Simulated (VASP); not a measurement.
Here is a VASP 6.6.1 calculation.

Contents of INCAR:

```
SYSTEM = C
ALGO = Normal
DIPOL = 0.5 0.5 0.294
EDIFF = 1E-6
ENCUT = 520
GGA = PS
GGA_COMPAT = .False.
IDIPOL = 3
ISIF = 2
ISMEAR = 0
IVDW = 13
LASPH = .True.
LCHARG = .False.
LDIPOL = .True.
LREAL = .False.
LWAVE = .False.
NBANDS = 11
NELM = 120
NELMDL = -8
PREC = Accurate
SIGMA = 0.03
```

File KPOINTS:

```
k-points
0
Gamma
  18 18 1
  0 0 0
```

File POSCAR:

```
C
1.0
    2.4568680279      0.0000000000      0.0000000000
   -1.2284340140      2.1277101259      0.0000000000
    0.0000000000      0.0000000000     23.8000000000
C
2
Direct
    0.3333333333      0.6666666667      0.2941176471
    0.6666666667      0.3333333333      0.2941176471
```

Potentials or basis: VASP PAW PBE potentials, release 64 (C).

Run with:

```bash
$ cat potpaw_PBE.64/C/POTCAR > POTCAR
$ mpirun -np 1 vasp_std > vasp.out
```

Task: Predict the dispersion energy per atom.

Result: -0.049 eV.

Task: Predict the band gap on the k mesh.

Result: Zero (filled and empty bands touch).

Cost: the PBEsol+D4 single point behind this (2 atoms in its input) took 55 s of wall time on one MPI rank of Intel Xeon 8481C. The host was shared with other jobs, which can slow a run.
